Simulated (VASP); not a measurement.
**BeTe: single point with PBE**

BeTe:

```
CELL_PARAMETERS angstrom
0.00000 2.83885 2.83885
2.83885 0.00000 2.83885
2.83885 2.83885 0.00000
ATOMIC_POSITIONS crystal
Be 0.00000 0.00000 0.00000
Te 0.25000 0.25000 0.25000
```

```yaml
Program: VASP 6.6.1
Task: single point
Functional: PBE
Potentials_or_basis: VASP PAW PBE potentials, release 64 (Be, Te)
Cutoff: 600 eV
k_mesh: 4 × 4 × 4
Occupations: gaussian, width 0.02 eV
Spin: no spin polarisation
Dipole_correction: no
Further_INCAR_settings: ALGO = Normal; EDIFF = 1e-06; NBANDS = 11
```

```
Pressure               : 0.1 GPa
Band gap on the k mesh : 2.02 eV (least direct gap 3.62 eV)
```

Levels at points of the mesh, in eV from the valence-band top:
```tsv
k point	band 2	band 3	band 4	band 5	band 6	band 7
(0.00, 0.00, 0.00)	0.00	0.00	0.00	3.62	3.62	3.62
(0.50, 0.00, 0.00)	-5.39	-1.10	-1.10	3.00	4.59	4.59
(0.50, 0.50, 0.00)	-4.99	-2.56	-2.56	2.02	2.69	9.54
```

Run time: 5.1 s on 1 thread of AMD EPYC 7R13 Processor (Zen 3), on a shared host, peak memory 0.15 GiB.

Caveat: the k points lie up to 0.48 Å⁻¹ apart; spin-orbit coupling is left out, which moves the levels of the heavy elements. A k mesh can miss the band edges.
